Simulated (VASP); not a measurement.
Here is a VASP 6.6.1 calculation.

The input INCAR:

```
PREC = Accurate ; ENCUT = 600
EDIFF = 1E-6 ; ISMEAR = 0
SIGMA = 0.1 ; LREAL = F
LASPH = T ; NELM = 200
ALGO = Normal ; ISIF = 2
LWAVE = F ; LCHARG = F
ISPIN = 2 ; MAGMOM = 0 0 1 1
LORBIT = 11 ; GGA = PE
IVDW = 12 ; NBANDS = 19
GGA_COMPAT = F
```

File KPOINTS:

```
Automatic mesh
0
Gamma
  6 6 4
```

Contents of POSCAR:

```
BC
1.0
    2.7000739625      0.0000000000      0.0000000000
   -1.3500369813      2.3383326437      0.0000000000
    0.0000000000      0.0000000000      5.1075757254
B C
2 2
Direct
    0.0000000000      0.0000000000      0.7500000000
    0.0000000000      0.0000000000      0.2500000000
    0.3333333333      0.6666666667      0.7500000000
    0.6666666667      0.3333333333      0.2500000000
```

Potentials or basis: VASP PAW PBE potentials, release 64 (B, C).

Run with:

```console
$ cat potpaw_PBE.64/B/POTCAR potpaw_PBE.64/C/POTCAR > POTCAR
$ mpirun -np 1 vasp_std > vasp.out
```

Task: What does it give for the band gap on the k mesh?

Result: Zero (filled and empty bands overlap).

Task: Estimate the dispersion energy per atom.

Result: -0.197 eV.

Task: What does it give for the net moment?

Result: 0.00 μB per cell.

Stress tensor (GPa, compression positive):
```
-0.32  0.00  0.00
 0.00 -0.32  0.00
 0.00  0.00 -0.53
```

Caveat: the k points lie up to 0.45 Å⁻¹ apart, too coarse for converged energies and pressures of a metal.

The PBE+D3(BJ) single point behind this (4 atoms in its input) took 33 s of wall time on one MPI rank of Intel Xeon 8481C. The host was shared, so the time is rough.
